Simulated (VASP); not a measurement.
NaScTe2: single point with PBEsol

NaScTe2:

```xyz
8
Lattice="4.2377 0.0000 0.0000 0.0000 4.2377 0.0000 0.0000 0.0000 12.4661" Properties=species:S:1:pos:R:3 pbc="T T T"
Na    2.1188    0.0000   11.1335
Na    0.0000    2.1188    1.3326
Te    2.1188    0.0000    1.8839
Te    0.0000    2.1188    4.9109
Te    2.1188    0.0000    7.5553
Te    0.0000    2.1188   10.5822
Sc    2.1188    0.0000    4.5567
Sc    0.0000    2.1188    7.9094
```

```json
{
  "Program": "VASP 6.6.1",
  "Task": "single point",
  "Functional": "PBEsol",
  "Potentials or basis": "VASP PAW PBE potentials, release 64 (Na_pv, Te, Sc_sv)",
  "Cutoff": "520 eV",
  "k mesh": "6 × 6 × 2",
  "Occupations": "fermi-dirac, width 0.03 eV",
  "Spin": "no spin polarisation"
}
```

| Item | Value |
| --- | --- |
| Pressure | 0.1 GPa |
| Largest force | 0.016 eV/Å |
| Band gap on the k mesh | zero (bands 30 and 31 overlap by 0.18 eV) |

Forces on the atoms (eV/Å):
```
Na   0.000  0.000  0.001
Na   0.000  0.000 -0.001
Te   0.000  0.000 -0.016
Te   0.000  0.000 -0.012
Te   0.000  0.000  0.012
Te   0.000  0.000  0.016
Sc   0.000  0.000  0.001
Sc   0.000  0.000 -0.001
```

Stress tensor (GPa, compression positive):
```
0.09 0.00 0.00
0.00 0.09 0.00
0.00 0.00 0.18
```

Levels at points of the mesh, in eV from the Fermi level:
| k point | band 27 | band 28 | band 29 | band 30 | band 31 | band 32 | band 33 | band 34 |
| --- | --- | --- | --- | --- | --- | --- | --- | --- |
| (0.00, 0.00, 0.00) | -0.47 | -0.32 | -0.24 | -0.02 | -0.02 | 0.16 | 0.97 | 1.13 |
| (0.50, 0.00, 0.00) | -1.46 | -1.46 | -0.08 | -0.08 | 1.68 | 1.68 | 1.73 | 1.73 |
| (0.50, 0.50, 0.00) | -1.54 | -1.54 | -1.27 | -1.27 | 0.89 | 0.89 | 1.64 | 1.64 |
| (0.00, 0.00, 0.50) | -0.32 | -0.28 | -0.28 | -0.20 | -0.20 | 0.16 | 0.97 | 1.13 |
| (0.50, 0.00, 0.50) | -1.19 | -1.19 | -0.08 | -0.08 | 1.55 | 1.55 | 1.69 | 1.69 |
| (0.50, 0.50, 0.50) | -1.87 | -1.87 | -1.34 | -1.34 | 1.19 | 1.19 | 1.41 | 1.41 |

Run time: 2.1 min on 1 thread of Intel(R) Xeon(R) Platinum 8488C (Sapphire Rapids), on a shared host, peak memory 0.39 GiB.

Caveat: semilocal functionals underestimate gaps, and a narrow one can read as zero; the PAW data sets were made with another functional, which shifts forces and pressure a little; spin-orbit coupling is left out, which moves the levels of the heavy elements.
